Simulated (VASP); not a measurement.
# ZnS (F-43m) in VASP: a series of runs

ZnS is run at these levels: PBE; tasks: vibrations by perturbation theory, elastic constants.

All numbers are computed with VASP 6.6.1; they aren't measurements. Logs are shortened: lines on timing, memory, paths and dates and some standing lists are left out, and cuts for length are marked.

## Step 1: The cell of the first run

Symmetry: F-43m, No. 216, cubic system. Conventional cell: a = 5.480 Å, b = 5.480 Å, c = 5.480 Å, α = 90.00°, β = 90.00°, γ = 90.00°. Zn (site symmetry -43m) has 4 S at 2.37 Å within 3.1 Å. S (site symmetry -43m) has 4 Zn at 2.37 Å within 3.1 Å.

## Step 2: Vibrations by perturbation theory, PBE (20.57 Å³/atom)

INCAR

```
SYSTEM = ZnS
PREC = Accurate
ENCUT = 500
EDIFF = 1E-8
ISMEAR = 0
SIGMA = 0.01
LREAL = .False.
LASPH = .True.
NELM = 120
ALGO = Normal
ISIF = 2
LWAVE = .False.
LCHARG = .True.
GGA = PE
NBANDS = 16
IBRION = 8
NSW = 1
LEPSILON = .True.
GGA_COMPAT = .False.
```

KPOINTS

```
regular mesh
0
Gamma
  10 10 10
  0 0 0
```

POSCAR

```
ZnS
1.0
    0.0000000000      2.7398237800      2.7398237800
    2.7398237800      0.0000000000      2.7398237800
    2.7398237800      2.7398237800      0.0000000000
Zn S
1 1
Direct
    0.2500000000      0.2500000000      0.2500000000
    0.0000000000      0.0000000000      0.0000000000
```

Potentials or basis: VASP PAW PBE potentials, release 64 (Zn, S).

Started as:

```bash
$ cat potpaw_PBE.64/Zn/POTCAR potpaw_PBE.64/S/POTCAR > POTCAR
$ mpirun -np 1 vasp_std > vasp.out
```

OUTCAR:

```text
SYSTEM = ZnS
   PREC = Accurate
   ENCUT = 500
   EDIFF = 1E-8
   ISMEAR = 0
   LREAL = .False.
   LASPH = .True.
   NELM = 120
   ISIF = 2
   GGA = PE
   IBRION = 8
   NSW = 1
   LEPSILON = .True.

 ion  position               nearest neighbor table
   1  0.250  0.250  0.250-   2 2.37   2 2.37   2 2.37   2 2.37
   2  0.000  0.000  0.000-   1 2.37   1 2.37   1 2.37   1 2.37

  LATTYP: Found a face centered cubic cell.
 ALAT       =     5.4796475600

  Lattice vectors:

 A1 = (   0.0000000000,   2.7398237800,   2.7398237800)
 A2 = (   2.7398237800,   0.0000000000,   2.7398237800)
 A3 = (   2.7398237800,   2.7398237800,   0.0000000000)

Analysis of symmetry for initial positions (statically):
=====================================================================
 Subroutine PRICEL returns:
 Original cell was already a primitive cell.

 Routine SETGRP: Setting up the symmetry group for a
 face centered cubic supercell.

 Subroutine GETGRP returns: Found 24 space group operations
 (whereof 24 operations were pure point group operations)
 out of a pool of 48 trial point group operations.

The static configuration has the point symmetry T_d .

Analysis of symmetry for dynamics (positions and initial velocities):
=====================================================================
 Subroutine PRICEL returns:
 Original cell was already a primitive cell.

 Routine SETGRP: Setting up the symmetry group for a
 face centered cubic supercell.

 Subroutine GETGRP returns: Found 24 space group operations
 (whereof 24 operations were pure point group operations)
 out of a pool of 48 trial point group operations.

The dynamic configuration has the point symmetry T_d .

 Subroutine INISYM returns: Found 24 space group operations
 (whereof 24 operations are pure point group operations),
 and found     1 'primitive' translations

[... 688 lines left out ...]
     0.00000  4.12183  0.00974

 MACROSCOPIC STATIC DIELECTRIC TENSOR (including local field effects in DFT)
 ------------------------------------------------------
           5.970147     0.000000     0.000000
          -0.000000     5.970147     0.000000
           0.000000    -0.000000     5.970147
 ------------------------------------------------------

 PIEZOELECTRIC TENSOR (including local field effects)  for field in x, y, z        (e  Angst)
          XX          YY          ZZ          XY          YZ          ZX
  --------------------------------------------------------------------------------
  x    -0.00000     0.00000    -0.00000    -0.00000     1.77882    -0.00000
  y    -0.00000    -0.00000    -0.00000     0.00000    -0.00000     1.77882
  z    -0.00000     0.00000     0.00000     1.77882     0.00000    -0.00000

 PIEZOELECTRIC TENSOR (including local field effects)  for field in x, y, z        (C/m^2)
          XX          YY          ZZ          XY          YZ          ZX
  --------------------------------------------------------------------------------
  x    -0.00000     0.00000    -0.00000    -0.00000     0.69286    -0.00000
  y    -0.00000    -0.00000    -0.00000     0.00000    -0.00000     0.69286
  z    -0.00000     0.00000     0.00000     0.69286     0.00000    -0.00000

 BORN EFFECTIVE CHARGES (including local field effects) (in |e|, cummulative output)
 ---------------------------------------------------------------------------------
 ion    1
    1     2.06262     0.00000     0.00000
    2     0.00000     2.06262     0.00000
    3    -0.00000     0.00000     2.06262
 ion    2
    1    -2.06262    -0.00000    -0.00000
    2    -0.00000    -2.06262    -0.00000
    3     0.00000    -0.00000    -2.06262

 INTERNAL STRAIN TENSOR FOR ION    2 for displacements in x,y,z  (eV/Angst):
          X           Y           Z          XY          YZ          ZX
  --------------------------------------------------------------------------------
  x    -0.00000     0.00000     0.00000     0.00000     4.12183     0.00000
  y     0.00000    -0.00000     0.00000     0.00000     0.00000     4.12183
  z     0.00000     0.00000    -0.00000     4.12183     0.00000     0.00000

 SECOND DERIVATIVES (NOT SYMMETRIZED)
 ------------------------------------
               1X          1Y          1Z          2X          2Y          2Z
  1X    -4.977747    0.000000    0.000000    4.977747    0.000000    0.000000
  1Y     0.000000   -4.977747    0.000000    0.000000    4.977747    0.000000
  1Z     0.000000    0.000000   -4.977747    0.000000    0.000000    4.977747
  2X     5.014053    0.000000    0.000000   -5.014053    0.000000    0.000000
  2Y     0.000000    5.014053    0.000000    0.000000   -5.014053    0.000000
  2Z     0.000000    0.000000    5.014053    0.000000    0.000000   -5.014053

 Eigenvectors and eigenvalues of the dynamical matrix
 ----------------------------------------------------

   1 f  =    7.537964 THz    47.362426 2PiTHz  251.439423 cm-1    31.174501 meV
             X         Y         Z           dx          dy          dz
      1.369912  1.369912  1.369912     0.572214    0.000000    0.000000
      0.000000  0.000000  0.000000    -0.820104   -0.000000    0.000000
[... 21 lines left out ...]
   6 f/i=    0.012853 THz     0.080759 2PiTHz    0.428738 cm-1     0.053157 meV
             X         Y         Z           dx          dy          dz
      1.369912  1.369912  1.369912    -0.765568   -0.280729    0.087565
      0.000000  0.000000  0.000000    -0.534163   -0.195874    0.061097

--------------------------------------------------------------------------------------------------------

 MACROSCOPIC STATIC DIELECTRIC TENSOR IONIC CONTRIBUTION
 ------------------------------------------------------
           3.746177     0.000000    -0.000000
           0.000000     3.746177     0.000000
          -0.000000     0.000000     3.746177
 ------------------------------------------------------

 ELASTIC MODULI CONTR FROM IONIC RELAXATION (kBar)
 Direction    XX          YY          ZZ          XY          YZ          ZX
 --------------------------------------------------------------------------------
 XX          -0.0000      0.0000      0.0000      0.0000      0.0000      0.0000
 YY           0.0000     -0.0000      0.0000      0.0000      0.0000      0.0000
 ZZ           0.0000      0.0000     -0.0000      0.0000      0.0000      0.0000
 XY           0.0000      0.0000      0.0000   -132.2693      0.0000      0.0000
 YZ           0.0000      0.0000      0.0000      0.0000   -132.2693      0.0000
 ZX           0.0000      0.0000      0.0000      0.0000      0.0000   -132.2693
 --------------------------------------------------------------------------------

 PIEZOELECTRIC TENSOR IONIC CONTR  for field in x, y, z        (C/m^2)
          XX          YY          ZZ          XY          YZ          ZX
  --------------------------------------------------------------------------------
  x     0.00000     0.00000     0.00000    -0.00000    -0.66236    -0.00000
  y     0.00000     0.00000     0.00000    -0.00000    -0.00000    -0.66236
  z    -0.00000     0.00000     0.00000    -0.66236     0.00000    -0.00000
```

stdout:

```text
POSCAR found type information on POSCAR ZnS
 POSCAR found :  2 types and       2 ions
 scaLAPACK will be used
 LDA part: xc-table for (Slater+PW92), standard interpolation
 POSCAR, INCAR and KPOINTS ok, starting setup
 FFT: planning ... GRIDC
 FFT: planning ... GRID_SOFT
 FFT: planning ... GRID
 WAVECAR not read
 entering main loop
[... 23 lines left out ...]
  Direction:   3
 dielectric tensor                  component  3 :     0.746     0.874     5.970
 Linear response DOF=           2
 Linear response progress:
 first order change of Fermi-energy  -0.34947E-04
 force on displaced ion       1 direction 1 :  -4.978   0.000   0.000
 Born effective charge ion    1 direction 1 :   2.061   0.000   0.000
 Linear response progress:
 first order change of Fermi-energy   0.27619E-03
 force on displaced ion       2 direction 1 :  -5.014   0.000   0.000
 Born effective charge ion    2 direction 1 :  -2.064   0.000   0.000
 Born effective charges drift removed
 Linear response finished
```

Wall time 22 min (1 thread of Intel Xeon 8259CL, shared host); peak memory 0.39 GiB.

What came out:

- Electronic dielectric tensor (diagonal): 5.97
- Born charges (mean of the diagonal): Zn +2.06; S -2.06 e
- Highest phonon frequency at Γ, LO-TO splitting left out: 251 cm⁻¹

Phonon frequencies in cm⁻¹ (negative: imaginary):
```
              q point        frequencies
(0.000, 0.000, 0.000)  0 0 0 251 251 251
```

Electronic dielectric tensor:
```
5.97 0.00 0.00
0.00 5.97 0.00
0.00 0.00 5.97
```

Born effective charge tensors (e):
atom 1, Zn
```
2.06 0.00 0.00
0.00 2.06 0.00
0.00 0.00 2.06
```
atom 2, S
```
-2.06  0.00  0.00
 0.00 -2.06  0.00
 0.00  0.00 -2.06
```

Caveat: the cell stands under pressure or tension, which shifts response properties.

## Step 3: Elastic constants, PBE

This run uses another cell than the first one, of 20.16 Å³/atom.

INCAR

```
SYSTEM = ZnS
PREC = Accurate
ENCUT = 500
EDIFF = 1E-8
ISMEAR = 0
SIGMA = 0.01
LREAL = .FALSE.
LASPH = .TRUE.
NELM = 120
ALGO = Normal
ISIF = 3
LWAVE = .FALSE.
LCHARG = .FALSE.
GGA = PE
IBRION = 6
NFREE = 2
POTIM = 0.015
NSW = 1
GGA_COMPAT = .FALSE.
```

KPOINTS

```
regular mesh
0
G
  10 10 10
  0 0 0
```

POSCAR

```
ZnS
1.0
    0.0000000000      2.7217981017      2.7217981017
    2.7217981017      0.0000000000      2.7217981017
    2.7217981017      2.7217981017      0.0000000000
Zn S
1 1
Direct
    0.2500000000      0.2500000000      0.2500000000
    0.0000000000      0.0000000000      0.0000000000
```

Potentials or basis: VASP PAW PBE potentials, release 64 (Zn, S).

Started as:

```bash
$ cat potpaw_PBE.64/Zn/POTCAR potpaw_PBE.64/S/POTCAR > POTCAR
$ mpirun -np 1 vasp_std > vasp.out
```

It took 27 min on 1 thread of Intel Xeon 8259CL, shared host; peak memory 0.36 GiB.

It converged, with:

```yaml
Elastic_constants_C11_C12_C44: 97, 56, 46 GPa
Voigt_bulk_modulus: 70 GPa
Highest_phonon_frequency_at_Γ_LO-TO_splitting_left_out: 261 cm⁻¹
```

Phonon frequencies in cm⁻¹ (negative: imaginary):
| q point | frequencies |
| --- | --- |
| (0.000, 0.000, 0.000) | 0 0 0 261 261 261 |

Elastic tensor in Voigt notation (GPa, in the Cartesian axes of the cell as first typed):
```
97 56 56  0  0  0
56 97 56  0  0  0
56 56 97  0  0  0
 0  0  0 46  0  0
 0  0  0  0 46  0
 0  0  0  0  0 46
```

Clamped-ion elastic tensor (GPa):
```
97 56 56  0  0  0
56 97 56  0  0  0
56 56 97  0  0  0
 0  0  0 64  0  0
 0  0  0  0 64  0
 0  0  0  0  0 64
```

## Step 4: Vibrations by perturbation theory, PBE (19.76 Å³/atom)

This run uses another cell than the first one, of 19.76 Å³/atom.

INCAR

```
PREC     = Accurate       # precision mode
ENCUT    = 500            # plane-wave cutoff, eV
EDIFF    = 1E-8           # SCF threshold, eV
ISMEAR   = 0              # smearing method
SIGMA    = 0.01           # smearing width, eV
LREAL    = F              # projectors in reciprocal space
LASPH    = T              # aspherical terms in the spheres
NELM     = 120            # most SCF steps
ALGO     = Normal         # electronic algorithm
ISIF     = 2              # what is computed and relaxed
LWAVE    = F              # write WAVECAR
LCHARG   = F              # write CHGCAR
GGA      = PE             # functional
IBRION   = 8              # ionic algorithm
NSW      = 1              # ionic steps
LEPSILON = T              # dielectric tensor by DFPT
GGA_COMPAT= F
```

KPOINTS

```
regular mesh
0
Gamma
  10 10 10
```

POSCAR

```
ZnS
1.0
    0.0000000000      2.7035304499      2.7035304499
    2.7035304499      0.0000000000      2.7035304499
    2.7035304499      2.7035304499      0.0000000000
Zn S
1 1
Direct
    0.2500000000      0.2500000000      0.2500000000
    0.0000000000      0.0000000000      0.0000000000
```

Potentials or basis: VASP PAW PBE potentials, release 64 (Zn, S).

Started as:

```bash
$ cat potpaw_PBE.64/Zn/POTCAR potpaw_PBE.64/S/POTCAR > POTCAR
$ mpirun -np 1 vasp_std > vasp.out
```

OUTCAR:

```text
PREC = Accurate
   ENCUT = 500
   EDIFF = 1E-8
   ISMEAR = 0
   LREAL = F
   LASPH = T
   NELM = 120
   ISIF = 2
   GGA = PE
   IBRION = 8
   NSW = 1
   LEPSILON = T

 ion  position               nearest neighbor table
   1  0.250  0.250  0.250-   2 2.34   2 2.34   2 2.34   2 2.34
   2  0.000  0.000  0.000-   1 2.34   1 2.34   1 2.34   1 2.34

  LATTYP: Found a face centered cubic cell.
[... 712 lines left out ...]
      1.351765  1.351765  1.351765     0.000000    0.573706    0.000000
      0.000000  0.000000  0.000000     0.000000   -0.819062    0.000000
[... 21 lines left out ...]
   6 f/i=    0.000927 THz     0.005826 2PiTHz    0.030929 cm-1     0.003835 meV
             X         Y         Z           dx          dy          dz
      1.351765  1.351765  1.351765     0.000000    0.000000    0.819062
      0.000000  0.000000  0.000000     0.000000    0.000000    0.573706

--------------------------------------------------------------------------------------------------------

 MACROSCOPIC STATIC DIELECTRIC TENSOR IONIC CONTRIBUTION
 ------------------------------------------------------
           3.199722    -0.000000    -0.000000
          -0.000000     3.199722     0.000000
          -0.000000     0.000000     3.199722
 ------------------------------------------------------

 ELASTIC MODULI CONTR FROM IONIC RELAXATION (kBar)
 Direction    XX          YY          ZZ          XY          YZ          ZX
 --------------------------------------------------------------------------------
 XX          -0.0000     -0.0000     -0.0000     -0.0000     -0.0000     -0.0000
 YY          -0.0000     -0.0000     -0.0000     -0.0000     -0.0000     -0.0000
 ZZ          -0.0000     -0.0000     -0.0000     -0.0000     -0.0000     -0.0000
 XY          -0.0000     -0.0000     -0.0000   -211.7226      0.0000      0.0000
 YZ          -0.0000     -0.0000     -0.0000      0.0000   -211.7226      0.0000
 ZX          -0.0000     -0.0000     -0.0000      0.0000      0.0000   -211.7226
 --------------------------------------------------------------------------------

 PIEZOELECTRIC TENSOR IONIC CONTR  for field in x, y, z        (C/m^2)
          XX          YY          ZZ          XY          YZ          ZX
  --------------------------------------------------------------------------------
  x    -0.00000    -0.00000    -0.00000     0.00000    -0.77448     0.00000
  y    -0.00000    -0.00000    -0.00000    -0.00000     0.00000    -0.77448
  z    -0.00000    -0.00000    -0.00000    -0.77448     0.00000     0.00000
```

stdout:

```text
POSCAR found type information on POSCAR ZnS
 POSCAR found :  2 types and       2 ions
 scaLAPACK will be used
 LDA part: xc-table for (Slater+PW92), standard interpolation
 POSCAR, INCAR and KPOINTS ok, starting setup
 FFT: planning ... GRIDC
 FFT: planning ... GRID_SOFT
 FFT: planning ... GRID
 WAVECAR not read
 entering main loop
[... 23 lines left out ...]
  Direction:   3
 dielectric tensor                  component  3 :     0.742     0.881     5.930
 Linear response DOF=           2
 Linear response progress:
 first order change of Fermi-energy   0.17311E+00
 force on displaced ion       1 direction 1 :  -5.784  -0.000  -0.000
 Born effective charge ion    1 direction 1 :   2.009   0.000   0.000
 Linear response progress:
 first order change of Fermi-energy  -0.17283E+00
 force on displaced ion       2 direction 1 :  -5.781   0.000   0.000
 Born effective charge ion    2 direction 1 :  -2.011   0.000   0.000
 Born effective charges drift removed
 Linear response finished
```

Run time: 7.5 min. Hardware: 1 thread of Intel Xeon 8481C, shared host; peak memory 0.35 GiB.

What came out:

```yaml
Electronic_dielectric_tensor_diagonal: 5.93
Born_charges_mean_of_the_diagonal: Zn +2.01; S -2.01 e
Highest_phonon_frequency_at_Γ_LO-TO_splitting_left_out: 270 cm⁻¹
```

Phonon frequencies in cm⁻¹ (negative: imaginary):
```tsv
q point	frequencies
(0.000, 0.000, 0.000)	0 0 0 270 270 270
```

Electronic dielectric tensor:
```
5.93 0.00 0.00
0.00 5.93 0.00
0.00 0.00 5.93
```

Born effective charge tensors (e):
atom 1, Zn
```
2.01 0.00 0.00
0.00 2.01 0.00
0.00 0.00 2.01
```
atom 2, S
```
-2.01  0.00  0.00
 0.00 -2.01  0.00
 0.00  0.00 -2.01
```

Caveat: the cell stands under pressure or tension, which shifts response properties.
